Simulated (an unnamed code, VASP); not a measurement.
# One calculation of HPbNO4, two programs

```xyz
14
Lattice="4.1204 -0.0008 -0.0112 0.0040 6.4272 0.0536 0.0279 3.2071 7.7499" Properties=species:S:1:pos:R:3 pbc="T T T"
H     3.7380    2.9684    3.7875
H     1.6795    6.6644    4.0009
Pb    1.6467    4.2515    5.4933
Pb    3.6983    5.3813    2.2951
N     2.6193    1.9491    1.6102
N     0.5769    7.6848    6.1852
O     3.7590    3.8553    4.2210
O     2.2235    3.1363    1.5259
O     2.2071    1.0645    0.8217
O     3.4590    1.6183    2.5274
O     1.6973    5.7776    3.5672
O     0.1804    6.4980    6.2725
O     0.1698    8.5703    6.9754
O     1.4117    8.0143    5.2631
```

Alike in both runs: functional LDA; k mesh 5 × 4 × 3; occupations fermi-dirac, width 0.05 eV; no spin polarisation.

|  | VASP | unnamed code |
| --- | --- | --- |
| version | VASP 6.6.1 | unnamed code |
| potentials or method | VASP PAW LDA potentials, release 64 (H, Pb_d, N, O), cutoff 520 eV | all-electron LAPW, scalar-relativistic |
| task | single point | band structure |

VASP gave:

```
gap on the k mesh at the Fermi level (eV)                     : 3.18
least direct gap on the mesh (eV)                             : 3.25
pressure (GPa)                                                : -4.9
traceless stress, the component that is largest in VASP (GPa) : 0.22
rms of the force components (eV/Å)                            : 0.244
```

Problem. What did the unnamed code give for the same quantities?

Solution. gap on the k mesh at the Fermi level (eV): 3.22; least direct gap on the mesh (eV): 3.28; pressure (GPa): -5.8; traceless stress, the component that is largest in VASP (GPa): -0.09; rms of the force components (eV/Å): 0.363.

LDA's correlation is that of Perdew and Zunger in VASP and of Perdew and Wang (1992) in the unnamed code. Atom by atom the forces differ by 0.193 eV/Å (rms over components). One of these differences is far larger than is usual between the two programs; its cause wasn't traced. The unnamed code ran all-electron here, and VASP with PAW potentials.

Neither program's run includes spin-orbit coupling. Noted on VASP's run: the standard files for N, O and F lose accuracy on very short bonds.

How long it took:

- unnamed code: 9.2 min of wall time on 8 threads of an Arm Neoverse V1, started by `dft run input.yaml --threads 8 --pin off --max-ram 24576MiB --backend cpu --events-out ev --progress --plain --runs-dir out`.

Each time is that of a single run on a shared host, so it is rough. A run may also have computed things that aren't shown. The unnamed code was a development build. These times show the scale of the cost.
